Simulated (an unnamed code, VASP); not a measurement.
# One calculation of C, two programs

```
C
1.0
     2.46645    0.00000    0.00000
    -1.23323    2.13601    0.00000
     0.00000    0.00000    4.09524
C
2
Direct
  0.33333 0.66667 0.50000
  0.66667 0.33333 0.50000
```

Change from the starting cell: the structure that the rattled cell fell into.

Alike in both runs: functional PBE; k mesh 12 × 12 × 4; occupations gaussian, width 0.1 eV; no spin polarisation.

The unnamed code relaxed the structure, and its values are those at the end. VASP's run is a single point on that final structure, the one shown.

```csv
,VASP,unnamed code
version,VASP 6.6.1,unnamed code
potentials or method,"VASP PAW PBE potentials, release 64 (C)","scalar-relativistic, plane waves, PAW"
plane-wave cutoff (eV),520,420
valence electrons in the cell,8,8
```

The unnamed code gave:

```
gap on the k mesh at the Fermi level (eV) : none
pressure (GPa)                            : 0.1
```

Problem. Estimate VASP's values.

Solution. gap on the k mesh at the Fermi level (eV): none; pressure (GPa): 0.5.

A gap of «none» marks a metal or a gap that the smearing closes. The functional is the same, so the differences come from potentials, cutoffs and numerics.

The k mesh is coarse, so the values compare programs but aren't converged.

Time and hardware:

- unnamed code: 12 s of wall time on 1 thread of an Intel Xeon at 2.5 GHz (Skylake/Cascade Lake), started by `dft run input.yaml --threads 1 --pin off --max-ram 2560MiB --backend cpu --events-out ev --progress --plain --runs-dir out`.

Each run was timed once on a host shared with other jobs, which can slow it. The unnamed code's time covers its whole relaxation, of 7 steps. The unnamed code was a development build.
